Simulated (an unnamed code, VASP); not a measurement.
# Sc2Si3Se in VASP and in the unnamed code

```xyz
6
Lattice="5.6010 0.0000 0.0000 -2.8005 4.8506 0.0000 0.0000 0.0000 4.1368" Properties=species:S:1:pos:R:3 pbc="T T T"
Sc    2.8005    1.6169    2.0525
Sc    0.0000    3.2337    2.0525
Si   -1.4002    2.4253    4.1162
Si    2.8005    0.0000    4.1162
Si    1.4002    2.4253    4.1162
Se    0.0000    0.0000    0.7969
```

Change from the starting cell: species swapped into the NaSn2Pd3 type (P6mm, No. 183).

Alike in both runs: task single point; functional PBE; k mesh 6 × 6 × 4; occupations gaussian, width 0.1 eV; no spin polarisation.

|  | VASP | unnamed code |
| --- | --- | --- |
| version | VASP 6.6.1 | unnamed code |
| potentials or method | VASP PAW PBE potentials, release 64 (Sc_sv, Si, Se) | scalar-relativistic, plane waves, PAW |
| plane-wave cutoff (eV) | 520 | 420 |
| valence electrons in the cell | 40 | 50 |

```tsv
	VASP	unnamed code	unnamed code less VASP
gap on the k mesh at the Fermi level (eV)	none	none	-
pressure (GPa)	9.1	8.9	-0.13
traceless stress, the component that is largest in VASP (GPa)	10.02	9.94	-0.087
rms of the force components (eV/Å)	0.132	0.132	+0.0001
```

Atom by atom the forces differ by 0.001 eV/Å (rms over components). A gap of «none» marks a metal or a gap that the smearing closes. VASP's potentials hold 40 valence electrons a cell and the unnamed code's 50, so a difference there can come from the potentials and not from the codes.

The k mesh is coarse, so the values compare programs but aren't converged.

Time and hardware:

- unnamed code: 20 s of wall time on 1 thread of an AMD EPYC 7571, started by `dft run input.yaml --threads 1 --pin off --max-ram 2560MiB --backend cpu --events-out ev --progress --plain --runs-dir out`.

Each run was timed once on a shared host, so it is rough. A run may also have computed things that aren't shown. The unnamed code was a development build.
